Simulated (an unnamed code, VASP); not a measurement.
**Nb3C2 in VASP and in the unnamed code**

```
Nb C
1.0
     4.17633    0.00000    0.00000
     0.00000    4.17633    0.00000
     0.00000    0.00000    4.17633
Nb C
3 2
Direct
  0.50000 0.00000 0.00000
  0.00000 0.50000 0.00000
  0.00000 0.00000 0.50000
  0.00000 0.00000 0.00000
  0.50000 0.50000 0.50000
```

Alike in both runs: functional PBE; k mesh 10 × 10 × 10; occupations gaussian, width 0.1 eV; no spin polarisation.

The unnamed code relaxed the structure, and its values are those at the end. VASP's run is a single point on that final structure, the one shown.

|  | VASP | unnamed code |
| --- | --- | --- |
| version | VASP 6.6.1 | unnamed code |
| potentials or method | VASP PAW PBE potentials, release 64 (Nb_sv, C) | scalar-relativistic, plane waves, PAW |
| plane-wave cutoff (eV) | 520 | 420 |
| valence electrons in the cell | 47 | 47 |

VASP gave:

- gap on the k mesh at the Fermi level (eV): none
- pressure (GPa): -0.3

Estimate the unnamed code's values.

gap on the k mesh at the Fermi level (eV): none; pressure (GPa): 0.0.

A gap of «none» marks a metal or a gap that the smearing closes.

Time and hardware:

- unnamed code: 25 s of wall time on 1 thread of an Intel Xeon Platinum 8488C (Sapphire Rapids), started by `dft run input.yaml --threads 1 --pin off --max-ram 2560MiB --backend cpu --events-out ev --progress --plain --runs-dir out`.

Each time is that of a single run on a host shared with other jobs, which can slow it. The unnamed code's time covers its whole relaxation, of 4 steps. The unnamed code was a development build.
